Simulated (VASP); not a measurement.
ZnIn14P16 (a cell with a defect), 31 atoms in the cell. The cell holds a defect, 31 atoms: a = 10.233 Å, b = 10.233 Å, c = 10.233 Å, α = 109.47°, β = 109.47°, γ = 109.47°. 

* Program: VASP 6.6.1
* Task: single point
* Functional: HSE06
* Potentials or basis: VASP PAW PBE potentials, release 64 (Zn, In_d, P)
* Cutoff: 400 eV
* k mesh: 1 × 1 × 1, shifted
* Occupations: fermi-dirac, width 0.01 eV
* Spin: no spin polarisation
* Dipole correction: no
* Grid for exact exchange (PRECFOCK): Fast
* Charge: -4
* Further INCAR settings: LREAL = Auto; ALGO = Normal; EDIFF = 1e-06; NBANDS = 158; NELECT = 278.0
* Share of exact exchange: 0.25
* Screening parameter: 0.2079 1/Å

Potentials or basis: VASP PAW PBE potentials, release 64 (Zn, In_d, P).

The run is started by

```console
$ cat potpaw_PBE.64/Zn/POTCAR potpaw_PBE.64/In_d/POTCAR potpaw_PBE.64/P/POTCAR > POTCAR
$ cp INCAR.step1 INCAR
$ mpirun -np 1 vasp_std > vasp.out
$ cp INCAR.step2 INCAR
$ mpirun -np 1 vasp_std > vasp.out
```

Hardware: 1 thread of Intel Xeon 8259CL, with other jobs on the host.

**Question.** Estimate the wall time of this run.

**Answer.** Run time: 64 min on 1 thread of Intel Xeon 8259CL (shared host), peak memory 0.98 GiB. Counts: k points 1.
